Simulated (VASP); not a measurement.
# SnTe (R-3m) in VASP: single point with PBE

Aim: the single point of SnTe with PBE.

Everything below comes from runs of VASP 6.6.1. Logs are shortened: lines on timing, memory, paths and dates and some standing lists are left out, and cuts for length are marked.

## (1) The cell of the first run

The structure is trigonal, space group R-3m (No. 166). Conventional cell: a = 4.601 Å, b = 4.601 Å, c = 10.797 Å, α = 90.00°, β = 90.00°, γ = 120.00°. Within 4.2 Å of Sn (site symmetry -3m) lie 6 Te at 3.21 Å. Te (site symmetry -3m) has 6 Sn at 3.21 Å within 4.2 Å.

## (2) Single point, PBE (epitaxial 111 strain +2.0%)

INCAR reads:

```
SYSTEM = SnTe
  PREC = Accurate
  ENCUT = 500
  EDIFF = 1E-6
  ISMEAR = -1
  SIGMA = 0.02
  LREAL = .FALSE.
  LASPH = .TRUE.
  NELM = 120
  ALGO = Normal
  ISIF = 2
  LWAVE = .FALSE.
  LCHARG = .FALSE.
  GGA = PE
  NBANDS = 17
  GGA_COMPAT = .FALSE.
```

KPOINTS reads:

```
Automatic mesh
0
G
  8 8 8
  0 0 0
```

POSCAR reads:

```
SnTe
1.0
   -0.0908694866      3.1622472510      3.1622472510
    3.1622472510     -0.0908694866      3.1622472510
    3.1622472510      3.1622472510     -0.0908694866
Sn Te
1 1
Direct
    0.0000000000      0.0000000000      0.0000000000
    0.5000000000      0.5000000000      0.5000000000
```

Potentials or basis: VASP PAW PBE potentials, release 64 (Sn_d, Te).

Run with:

```sh
cat potpaw_PBE.64/Sn_d/POTCAR potpaw_PBE.64/Te/POTCAR > POTCAR
mpirun -np 1 vasp_std > vasp.out
```

OUTCAR:

```text
SYSTEM = SnTe
   PREC = Accurate
   ENCUT = 500
   EDIFF = 1E-6
   ISMEAR = -1
   LREAL = .FALSE.
   LASPH = .TRUE.
   NELM = 120
   ISIF = 2
   GGA = PE

 ion  position               nearest neighbor table
   1  0.000  0.000  0.000-   2 3.21   2 3.21   2 3.21   2 3.21   2 3.21   2 3.21
   2  0.500  0.500  0.500-   1 3.21   1 3.21   1 3.21   1 3.21   1 3.21   1 3.21

  LATTYP: Found a trigonal (rhomboedric) cell.
 ALAT       =     4.4730160537
 COS(alpha) =     0.4710697778

  Lattice vectors:

 A1 = (  -0.0908694866,   3.1622472510,   3.1622472510)
 A2 = (   3.1622472510,  -0.0908694866,   3.1622472510)
 A3 = (   3.1622472510,   3.1622472510,  -0.0908694866)

Analysis of symmetry for initial positions (statically):
=====================================================================
 Subroutine PRICEL returns:
 Original cell was already a primitive cell.

 Routine SETGRP: Setting up the symmetry group for a
 trigonal (rhombohedral) supercell.

 Subroutine GETGRP returns: Found 12 space group operations
 (whereof 12 operations were pure point group operations)
 out of a pool of 12 trial point group operations.

The static configuration has the point symmetry D_3d.

Analysis of symmetry for dynamics (positions and initial velocities):
=====================================================================
 Subroutine PRICEL returns:
 Original cell was already a primitive cell.

 Routine SETGRP: Setting up the symmetry group for a
 trigonal (rhombohedral) supercell.

 Subroutine GETGRP returns: Found 12 space group operations
 (whereof 12 operations were pure point group operations)
 out of a pool of 12 trial point group operations.

The dynamic configuration has the point symmetry D_3d.

 Subroutine INISYM returns: Found 12 space group operations
 (whereof 12 operations are pure point group operations),
 and found     1 'primitive' translations

----------------------------------------------------------------------------------------

                                     Primitive cell

  volume of cell :      65.9690

  direct lattice vectors                    reciprocal lattice vectors
    -0.090869487  3.162247251  3.162247251    -0.151458243  0.155939272  0.155939272
     3.162247251 -0.090869487  3.162247251     0.155939272 -0.151458243  0.155939272
     3.162247251  3.162247251 -0.090869487     0.155939272  0.155939272 -0.151458243

  length of vectors
     4.473016054  4.473016054  4.473016054     0.267532638  0.267532638  0.267532638

  position of ions in fractional coordinates (direct lattice)
     0.000000000  0.000000000  0.000000000
     0.500000000  0.500000000  0.500000000

  ion indices of the primitive-cell ions
   primitive index   ion index
                 1           1
                 2           2

----------------------------------------------------------------------------------------

 KPOINTS: Automatic mesh

Automatic generation of k-mesh.
 Grid dimensions read from file:
 generate k-points for:    8    8    8

 Generating k-lattice:

  Cartesian coordinates                     Fractional coordinates (reciprocal lattice)
    -0.018932280  0.019492409  0.019492409     0.125000000 -0.000000000 -0.000000000
     0.019492409 -0.018932280  0.019492409    -0.000000000  0.125000000 -0.000000000
     0.019492409  0.019492409 -0.018932280    -0.000000000 -0.000000000  0.125000000

  Length of vectors
     0.033441580  0.033441580  0.033441580

  Shift w.r.t. Gamma in fractional coordinates (k-lattice)
     0.000000000  0.000000000  0.000000000

 Subroutine IBZKPT returns following result:
 ===========================================

 Found     65 irreducible k-points:

 Following reciprocal coordinates:
            Coordinates               Weight
  0.000000  0.000000  0.000000      1.000000
  0.125000  0.000000  0.000000      6.000000
  0.250000  0.000000  0.000000      6.000000
  0.375000  0.000000  0.000000      6.000000
  0.500000  0.000000  0.000000      3.000000
  0.125000  0.125000  0.000000      6.000000
[... 16 lines left out ...]
  0.250000  0.125000  0.125000      6.000000
  0.375000  0.125000  0.125000      6.000000
 [... further k-points ...]
   k-points           NKPTS =     65   k-points in BZ     NKDIM =     65   number of bands    NBANDS=     17
   number of dos      NEDOS =    301   number of ions     NIONS =      2
   total plane-waves  NPLWV =  46656
   dimension x,y,z NGX =    36 NGY =   36 NGZ =   36
   dimension x,y,z NGXF=    72 NGYF=   72 NGZF=   72
   ions per type =               1   1
   NGX,Y,Z   is equivalent  to a cutoff of  13.38, 13.38, 13.38 a.u.
   NGXF,Y,Z  is equivalent  to a cutoff of  26.76, 26.76, 26.76 a.u.
 SYSTEM =  SnTe
   PREC   = accura    normal or accurate (medium, high low for compatibility)
   ISTART =      0    job   : 0-new  1-cont  2-samecut
   ICHARG =      2    charge: 1-file 2-atom 10-const
   ISPIN  =      1    spin polarized calculation?
   LNONCOLLINEAR =      F non collinear calculations
   LSORBIT =      F    spin-orbit coupling
   LASPH  =      T    aspherical Exc in radial PAW
   ENCUT  =  500.0 eV  36.75 Ry    6.06 a.u.   8.16  8.16  8.16*2*pi/ulx,y,z
   NELM   =    120;   NELMIN=  2; NELMDL= -5     # of ELM steps
   EDIFF  = 0.1E-05   stopping-criterion for ELM
   LREAL  =      F    real-space projection
   EDIFFG = 0.1E-04   stopping-criterion for IOM
   NSW    =      0    number of steps for IOM
   IBRION =     -1    ionic relax: 0-MD 1-quasi-New 2-CG
   NFREE  =      0    steps in history (QN), initial steepest desc. (CG)
   ISIF   =      2    stress and relaxation
   ISYM   =      2    0-nonsym 1-usesym 2-fastsym
   POTIM  = 0.5000    time-step for ionic-motion
   TEBEG  =    0.0;   TEEND  =   0.0 temperature during run
   PSTRESS=    0.0 pullay stress
   NELECT =      20.0000    total number of electrons
   NUPDOWN=      -1.0000    fix difference up-down
   EMIN   =  10.00;   EMAX   =-10.00  energy-range for DOS
   EFERMI =   0.00;   METHOD = LEGACY
   ISMEAR =    -1;   SIGMA  =   0.02  broadening in eV -4-tet -1-fermi 0-gaus
   EFERMI_NEDOS =   21; number of points for ismear=-14 and -15
   IALGO  =     38    algorithm
   IMIX   =      4    mixing-type and parameters
     AMIX     =   0.40;   BMIX     =  1.00
     AMIX_MAG =   1.60;   BMIX_MAG =  1.00
  volume/ion in A,a.u.               =      32.98       222.59
  Fermi-wavevector in a.u.,A,eV,Ry     =   1.099778  2.078278 16.456391  1.209511
  Thomas-Fermi vector in A             =   2.236178
   LORBIT       =      0    0 simple, 1 ext, 2 COOP (PROOUT), +10 PAW based schemes
   GGA     = PE    functional components
   LHFCALC =     F    Hartree Fock is set to
   AEXX    =    0.0000 exact exchange contribution
   IVDW    =     0    specifies the selected vdW correction
   LEPSILON=     F    determine dielectric tensor
   LRPA    =     F    only Hartree local field effects (RPA)
 non-spin polarized calculation
  energy-cutoff  :      500.00
  volume of cell :       65.97
 maximum number of plane-waves:      1696
 NGX is ok and might be reduce to    36

 number of electron      20.0000000 magnetization

 Free energy of the ion-electron system (eV)
  ---------------------------------------------------
  ext. energy  EPLUGINS =         0.00000000
  ---------------------------------------------------
  free energy    TOTEN  =        -7.55690722 eV

  energy without entropy =       -7.55660909  energy(sigma->0) =       -7.55675816

 E-fermi :   6.3603     XC(G=0):  -9.2597

 val. band max:        6.1467655857   @ k =   0.5000   0.5000   0.5000
 cond. band min:       6.3727093528   @ k =   0.5000   0.0000   0.0000
 fundamental gap:      0.2259437671
 Fermi energy:         6.3603410354

 k-point     1 :       0.0000    0.0000    0.0000
  band No.  band energies     occupation
      1     -15.5847      2.00000
      2     -15.5847      2.00000
      3     -15.5818      2.00000
      4     -15.5800      2.00000
      5     -15.5800      2.00000
      6      -6.1094      2.00000
[... 9 lines left out ...]
     16      11.5290      0.00000
     17      13.1427      0.00000

 k-point     2 :       0.1250    0.0000    0.0000
  band No.  band energies     occupation
      1     -15.5854      2.00000
      2     -15.5848      2.00000
      3     -15.5812      2.00000
      4     -15.5799      2.00000
      5     -15.5792      2.00000
      6      -5.9905      2.00000
[... 9 lines left out ...]
     16      11.7731      0.00000
     17      13.9850      0.00000

 k-point     3 :       0.2500    0.0000    0.0000
  band No.  band energies     occupation
      1     -15.5870      2.00000
      2     -15.5856      2.00000
      3     -15.5800      2.00000
      4     -15.5789      2.00000
      5     -15.5774      2.00000
      6      -5.6583      2.00000
[... 9 lines left out ...]
     16      12.6407      0.00000
     17      15.7858      0.00000

 k-point     4 :       0.3750    0.0000    0.0000
  band No.  band energies     occupation
      1     -15.5887      2.00000
      2     -15.5867      2.00000
      3     -15.5795      2.00000
      4     -15.5768      2.00000
      5     -15.5756      2.00000
      6      -5.2205      2.00000
[... 9 lines left out ...]
     16      14.0093      0.00000
     17      16.1270      0.00000
[... 343 lines left out ...]
      1     -15.5846      2.00000
      2     -15.5846      2.00000
      3     -15.5817      2.00000
      4     -15.5797      2.00000
      5     -15.5797      2.00000
      6      -5.9817      2.00000
[... 9 lines left out ...]
     16      11.3246      0.00000
     17      14.1198      0.00000

 k-point    23 :       0.2500    0.1250    0.1250
  band No.  band energies     occupation
      1     -15.5862      2.00000
      2     -15.5843      2.00000
      3     -15.5812      2.00000
      4     -15.5790      2.00000
      5     -15.5785      2.00000
      6      -5.7863      2.00000
[... 9 lines left out ...]
     16      12.7780      0.00000
     17      13.7635      0.00000

 k-point    24 :       0.3750    0.1250    0.1250
  band No.  band energies     occupation
      1     -15.5877      2.00000
      2     -15.5856      2.00000
      3     -15.5803      2.00000
      4     -15.5773      2.00000
      5     -15.5768      2.00000
      6      -5.4107      2.00000
[... 9 lines left out ...]
     16      14.5309      0.00000
     17      14.7914      0.00000

 [... further k-points ...]
[... 5 lines left out ...]
  --------------------------------------------------------------------------------------
  -------------------------------------------------------------------------------------
  Total       -0.0651118     -0.0651118     -0.0651118      0.1677554      0.1677554      0.1677554
  in kB       -1.5813583     -1.5813583     -1.5813583      4.0742448      4.0742448      4.0742448
  external PRESSURE =      -1.5813583 kB  Pullay stress =       0.0000000 kB

 VOLUME and BASIS-vectors are now :
 -----------------------------------------------------------------------------
  energy-cutoff  :      500.00
  volume of cell :       65.97
      direct lattice vectors                 reciprocal lattice vectors
    -0.090869487  3.162247251  3.162247251    -0.151458243  0.155939272  0.155939272
     3.162247251 -0.090869487  3.162247251     0.155939272 -0.151458243  0.155939272
     3.162247251  3.162247251 -0.090869487     0.155939272  0.155939272 -0.151458243

 POSITION                                       TOTAL-FORCE (eV/Angst)
 -----------------------------------------------------------------------------------
      0.00000      0.00000      0.00000         0.000000      0.000000      0.000000
      3.11681      3.11681      3.11681         0.000000      0.000000     -0.000000
 -----------------------------------------------------------------------------------
    total drift:                               -0.000000      0.000000      0.000000

  FREE ENERGIE OF THE ION-ELECTRON SYSTEM (eV)
  ---------------------------------------------------
  free  energy   TOTEN  =        -7.5569072249 eV

  energy  without entropy=       -7.5566090926  energy(sigma->0) =       -7.55675816
```

It took 69 s on 1 thread of Intel Xeon 8481C, shared host; peak memory 0.24 GiB.

Results:

```
Free energy            : -7.5569 eV
Pressure               : -0.2 GPa
Band gap on the k mesh : zero (bands 10 and 11 overlap by 0.23 eV)
```

Levels at points of the mesh, in eV from the Fermi level:
| k point | band 6 | band 7 | band 8 | band 9 | band 10 | band 11 | band 12 | band 13 | band 14 | band 15 |
| --- | --- | --- | --- | --- | --- | --- | --- | --- | --- | --- |
| (0.00, 0.00, 0.00) | -12.47 | -4.95 | -2.17 | -2.17 | -1.81 | 3.10 | 3.24 | 3.24 | 4.63 | 4.63 |
| (0.50, 0.00, 0.00) | -11.34 | -8.15 | -1.75 | -1.62 | 0.01 | 0.02 | 0.38 | 0.59 | 7.50 | 8.20 |
| (0.50, 0.50, 0.00) | -11.06 | -6.49 | -5.26 | -3.68 | -3.39 | 2.34 | 4.54 | 4.66 | 5.92 | 8.77 |
| (0.50, 0.50, 0.50) | -11.25 | -7.99 | -1.86 | -1.86 | -0.29 | -0.21 | 0.21 | 0.21 | 7.76 | 8.70 |

Caveat: the cell differs from its parent crystal (epitaxial 111 strain +2.0%); semilocal functionals underestimate gaps, and a narrow one can read as zero; spin-orbit coupling is left out, which moves the levels of the heavy elements.

The gap in the log of VASP goes by the Fermi energy; the results here count the filled bands.